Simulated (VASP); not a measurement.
# BiS in VASP: settings compared

Aim: see how the results for BiS move with the level of theory and the settings. Levels: PBE, PBEsol-based screened hybrid with 25 % exact exchange. Tasks: single point.

Everything below comes from runs of VASP 6.6.1. Logs are shortened: lines on timing, memory, paths and dates and some standing lists are left out, and cuts for length are marked.

### 1 The cell of the first run

Symmetry: R-3m, No. 166, trigonal system. The conventional cell has a = 4.246 Å, b = 4.246 Å, c = 10.571 Å, α = 90.00°, β = 90.00°, γ = 120.00°. Within 4.0 Å of Bi (site symmetry -3m) lie 6 S at 3.02 Å. Within 4.0 Å of S (site symmetry -3m) lie 6 Bi at 3.02 Å.

### 2 Single point, PBE (27.51 Å³/atom)

File INCAR:

```
ALGO     = Normal         # electronic algorithm
EDIFF    = 1E-6           # SCF threshold, eV
ENCUT    = 520            # plane-wave cutoff, eV
GGA      = PE             # functional
ISIF     = 2              # what is computed and relaxed
ISMEAR   = -1             # smearing method
LASPH    = T              # aspherical terms in the spheres
LCHARG   = T              # write CHGCAR
LELF     = T              # ELF
LREAL    = F              # projectors in reciprocal space
LVHAR    = T            
LWAVE    = F              # write WAVECAR
NBANDS   = 18             # bands
NELM     = 60             # most SCF steps
PREC     = Accurate       # precision mode
SIGMA    = 0.05           # smearing width, eV
```

File KPOINTS:

```
k-points
0
Gamma
  8 8 8
```

File POSCAR:

```
BiS
1.0
    2.1232399584      1.2258531569      3.5236701919
   -2.1232399584      1.2258531569      3.5236701919
    0.0000000000     -2.4517063239      3.5236701919
Bi S
1 1
Direct
    0.0000000000      0.0000000000      0.0000000000
    0.5000000000      0.5000000000      0.5000000000
```

Potentials or basis: VASP PAW PBE potentials, release 64 (Bi_d, S).

The run is started by

```bash
cat potpaw_PBE.64/Bi_d/POTCAR potpaw_PBE.64/S/POTCAR > POTCAR
mpirun -np 1 vasp_std > vasp.out
```

OUTCAR:

```text
EDIFF = 1E-6
   ENCUT = 520
   GGA = PE
   ISIF = 2
   ISMEAR = -1
   LASPH = T
   LREAL = F
   NELM = 60
   PREC = Accurate

 ion  position               nearest neighbor table
   1  0.000  0.000  0.000-   2 3.02   2 3.02   2 3.02   2 3.02   2 3.02   2 3.02
   2  0.500  0.500  0.500-   1 3.02   1 3.02   1 3.02   1 3.02   1 3.02   1 3.02

  LATTYP: Found a trigonal (rhomboedric) cell.
 ALAT       =     4.2926816216
 COS(alpha) =     0.5107049814

  Lattice vectors:

 A1 = (   2.1232399584,   1.2258531569,   3.5236701919)
 A2 = (  -2.1232399584,   1.2258531569,   3.5236701919)
 A3 = (   0.0000000000,  -2.4517063239,   3.5236701919)

Analysis of symmetry for initial positions (statically):
=====================================================================
 Subroutine PRICEL returns:
 Original cell was already a primitive cell.

 Routine SETGRP: Setting up the symmetry group for a
 trigonal (rhombohedral) supercell.

 Subroutine GETGRP returns: Found 12 space group operations
 (whereof 12 operations were pure point group operations)
 out of a pool of 12 trial point group operations.

The static configuration has the point symmetry D_3d.

Analysis of symmetry for dynamics (positions and initial velocities):
=====================================================================
 Subroutine PRICEL returns:
 Original cell was already a primitive cell.

 Routine SETGRP: Setting up the symmetry group for a
 trigonal (rhombohedral) supercell.

 Subroutine GETGRP returns: Found 12 space group operations
 (whereof 12 operations were pure point group operations)
 out of a pool of 12 trial point group operations.

The dynamic configuration has the point symmetry D_3d.

 Subroutine INISYM returns: Found 12 space group operations
 (whereof 12 operations are pure point group operations),
 and found     1 'primitive' translations

----------------------------------------------------------------------------------------

                                     Primitive cell

  volume of cell :      55.0280

  direct lattice vectors                    reciprocal lattice vectors
     2.123239958  1.225853157  3.523670192     0.235489163  0.135959732  0.094598335
    -2.123239958  1.225853157  3.523670192    -0.235489163  0.135959732  0.094598335
     0.000000000 -2.451706324  3.523670192     0.000000000 -0.271919463  0.094598335

  length of vectors
     4.292681622  4.292681622  4.292681623     0.287904566  0.287904566  0.287904567

  position of ions in fractional coordinates (direct lattice)
     0.000000000  0.000000000  0.000000000
     0.500000000  0.500000000  0.500000000

  ion indices of the primitive-cell ions
   primitive index   ion index
                 1           1
                 2           2

----------------------------------------------------------------------------------------

 KPOINTS: k-points

Automatic generation of k-mesh.
 Grid dimensions read from file:
 generate k-points for:    8    8    8

 Generating k-lattice:

  Cartesian coordinates                     Fractional coordinates (reciprocal lattice)
     0.029436145  0.016994966  0.011824792     0.125000000  0.000000000  0.000000000
    -0.029436145  0.016994966  0.011824792     0.000000000  0.125000000  0.000000000
     0.000000000 -0.033989933  0.011824792     0.000000000  0.000000000  0.125000000

  Length of vectors
     0.035988071  0.035988071  0.035988071

  Shift w.r.t. Gamma in fractional coordinates (k-lattice)
     0.000000000  0.000000000  0.000000000

 Subroutine IBZKPT returns following result:
 ===========================================

 Found     65 irreducible k-points:

 Following reciprocal coordinates:
            Coordinates               Weight
  0.000000  0.000000  0.000000      1.000000
  0.125000 -0.000000  0.000000      6.000000
  0.250000 -0.000000  0.000000      6.000000
  0.375000  0.000000  0.000000      6.000000
  0.500000 -0.000000  0.000000      3.000000
  0.125000  0.125000  0.000000      6.000000
[... 16 lines left out ...]
  0.250000  0.125000  0.125000      6.000000
  0.375000  0.125000  0.125000      6.000000
 [... further k-points ...]
   k-points           NKPTS =     65   k-points in BZ     NKDIM =     65   number of bands    NBANDS=     18
   number of dos      NEDOS =    301   number of ions     NIONS =      2
   total plane-waves  NPLWV =  32768
   dimension x,y,z NGX =    32 NGY =   32 NGZ =   32
   dimension x,y,z NGXF=    64 NGYF=   64 NGZF=   64
   ions per type =               1   1
   NGX,Y,Z   is equivalent  to a cutoff of  12.39, 12.39, 12.39 a.u.
   NGXF,Y,Z  is equivalent  to a cutoff of  24.79, 24.79, 24.79 a.u.
 SYSTEM =  unknown system
   PREC   = accura    normal or accurate (medium, high low for compatibility)
   ISTART =      0    job   : 0-new  1-cont  2-samecut
   ICHARG =      2    charge: 1-file 2-atom 10-const
   ISPIN  =      1    spin polarized calculation?
   LNONCOLLINEAR =      F non collinear calculations
   LSORBIT =      F    spin-orbit coupling
   LASPH  =      T    aspherical Exc in radial PAW
   ENCUT  =  520.0 eV  38.22 Ry    6.18 a.u.   7.98  7.98  7.98*2*pi/ulx,y,z
   NELM   =     60;   NELMIN=  2; NELMDL= -5     # of ELM steps
   EDIFF  = 0.1E-05   stopping-criterion for ELM
   LREAL  =      F    real-space projection
   EDIFFG = 0.1E-04   stopping-criterion for IOM
   NSW    =      0    number of steps for IOM
   IBRION =     -1    ionic relax: 0-MD 1-quasi-New 2-CG
   NFREE  =      0    steps in history (QN), initial steepest desc. (CG)
   ISIF   =      2    stress and relaxation
   ISYM   =      2    0-nonsym 1-usesym 2-fastsym
   POTIM  = 0.5000    time-step for ionic-motion
   TEBEG  =    0.0;   TEEND  =   0.0 temperature during run
   PSTRESS=    0.0 pullay stress
   NELECT =      21.0000    total number of electrons
   NUPDOWN=      -1.0000    fix difference up-down
   EMIN   =  10.00;   EMAX   =-10.00  energy-range for DOS
   EFERMI =   0.00;   METHOD = LEGACY
   ISMEAR =    -1;   SIGMA  =   0.05  broadening in eV -4-tet -1-fermi 0-gaus
   EFERMI_NEDOS =   21; number of points for ismear=-14 and -15
   IALGO  =     38    algorithm
   IMIX   =      4    mixing-type and parameters
     AMIX     =   0.40;   BMIX     =  1.00
     AMIX_MAG =   1.60;   BMIX_MAG =  1.00
  volume/ion in A,a.u.               =      27.51       185.67
  Fermi-wavevector in a.u.,A,eV,Ry     =   1.187463  2.243979 19.185130  1.410067
  Thomas-Fermi vector in A             =   2.323613
   LORBIT       =      0    0 simple, 1 ext, 2 COOP (PROOUT), +10 PAW based schemes
   GGA     = PE    functional components
   LHFCALC =     F    Hartree Fock is set to
   AEXX    =    0.0000 exact exchange contribution
   IVDW    =     0    specifies the selected vdW correction
   LEPSILON=     F    determine dielectric tensor
   LRPA    =     F    only Hartree local field effects (RPA)
 non-spin polarized calculation
  energy-cutoff  :      520.00
  volume of cell :       55.03
 maximum number of plane-waves:      1491
   NGX = 15   NGY = 15   NGZ = 15

 number of electron      21.0000001 magnetization

 Free energy of the ion-electron system (eV)
  ---------------------------------------------------
  ext. energy  EPLUGINS =         0.00000000
  ---------------------------------------------------
  free energy    TOTEN  =        -8.12915634 eV

  energy without entropy =       -8.11540512  energy(sigma->0) =       -8.12228073

 E-fermi :   6.4361     XC(G=0):  -9.6721

 val. band max:        6.4187467785   @ k =   0.5000   0.3750   0.2500
 cond. band min:       6.4645477648   @ k =   0.5000   0.1250   0.1250
 fundamental gap:      0.0458009862
 Fermi energy:         6.4360760935

 k-point     1 :       0.0000    0.0000    0.0000
  band No.  band energies     occupation
      1     -17.1473      2.00000
      2     -17.1445      2.00000
      3     -17.1445      2.00000
      4     -17.1342      2.00000
      5     -17.1342      2.00000
      6      -8.2841      2.00000
[... 10 lines left out ...]
     17      13.3290      0.00000
     18      13.9634      0.00000

 k-point     2 :       0.1250   -0.0000    0.0000
  band No.  band energies     occupation
      1     -17.1458      2.00000
      2     -17.1439      2.00000
      3     -17.1431      2.00000
      4     -17.1346      2.00000
      5     -17.1342      2.00000
      6      -8.1428      2.00000
[... 10 lines left out ...]
     17      14.3352      0.00000
     18      14.7893      0.00000

 k-point     3 :       0.2500   -0.0000    0.0000
  band No.  band energies     occupation
      1     -17.1444      2.00000
      2     -17.1428      2.00000
      3     -17.1425      2.00000
      4     -17.1332      2.00000
      5     -17.1313      2.00000
      6      -7.7363      2.00000
[... 10 lines left out ...]
     17      16.1082      0.00000
     18      16.6211      0.00000

 k-point     4 :       0.3750    0.0000    0.0000
  band No.  band energies     occupation
      1     -17.1455      2.00000
      2     -17.1443      2.00000
      3     -17.1417      2.00000
      4     -17.1291      2.00000
      5     -17.1261      2.00000
      6      -7.1462      2.00000
[... 375 lines left out ...]
      4     -17.1345      2.00000
      5     -17.1345      2.00000
      6      -8.1458      2.00000
[... 10 lines left out ...]
     17      14.3038      0.00000
     18      14.7539      0.00000

 k-point    23 :       0.2500    0.1250    0.1250
  band No.  band energies     occupation
      1     -17.1456      2.00000
      2     -17.1418      2.00000
      3     -17.1412      2.00000
      4     -17.1364      2.00000
      5     -17.1326      2.00000
      6      -7.9190      2.00000
[... 10 lines left out ...]
     17      14.1602      0.00000
     18      16.2601      0.00000

 k-point    24 :       0.3750    0.1250    0.1250
  band No.  band energies     occupation
      1     -17.1445      2.00000
      2     -17.1417      2.00000
      3     -17.1411      2.00000
      4     -17.1330      2.00000
      5     -17.1303      2.00000
      6      -7.4518      2.00000
[... 10 lines left out ...]
     17      15.3702      0.00000
     18      16.7650      0.00000

 [... further k-points ...]

------------------------ aborting loop because EDIFF is reached ----------------------------------------

  FORCE on cell =-STRESS in cart. coord.  units (eV):
  Direction    XX          YY          ZZ          XY          YZ          ZX
  --------------------------------------------------------------------------------------
  -------------------------------------------------------------------------------------
  Total       -0.8913030     -0.8913030     -0.7336018      0.0000000      0.0000000      0.0000000
  in kB      -25.9508689    -25.9508688    -21.3592968      0.0000000      0.0000000      0.0000000
  external PRESSURE =     -24.4203448 kB  Pullay stress =       0.0000000 kB

 VOLUME and BASIS-vectors are now :
 -----------------------------------------------------------------------------
  energy-cutoff  :      520.00
  volume of cell :       55.03
      direct lattice vectors                 reciprocal lattice vectors
     2.123239958  1.225853157  3.523670192     0.235489163  0.135959732  0.094598335
    -2.123239958  1.225853157  3.523670192    -0.235489163  0.135959732  0.094598335
     0.000000000 -2.451706324  3.523670192     0.000000000 -0.271919463  0.094598335

 POSITION                                       TOTAL-FORCE (eV/Angst)
 -----------------------------------------------------------------------------------
      0.00000      0.00000      0.00000         0.000000     -0.000000     -0.000000
      0.00000     -0.00000      5.28551         0.000000      0.000000      0.000000
 -----------------------------------------------------------------------------------
    total drift:                               -0.000000     -0.000000     -0.000000

  FREE ENERGIE OF THE ION-ELECTRON SYSTEM (eV)
  ---------------------------------------------------
  free  energy   TOTEN  =        -8.1291563422 eV

  energy  without entropy=       -8.1154051243  energy(sigma->0) =       -8.12228073
```

Run time: 45 s. Hardware: 1 thread of Intel Xeon Platinum 8488C (Sapphire Rapids), shared host; peak memory 0.2 GiB.

What came out:

```
Free energy            : -8.1292 eV
Pressure               : -2.4 GPa
Band gap on the k mesh : zero (an odd number of electrons rules out a gap without spin polarisation)
```

Stress tensor (GPa, compression positive):
```
-2.60  0.00  0.00
 0.00 -2.60  0.00
 0.00  0.00 -2.14
```

Caveat: spin-orbit coupling is left out, which moves the levels of the heavy elements.

(Part 1 of 2 ends here.)
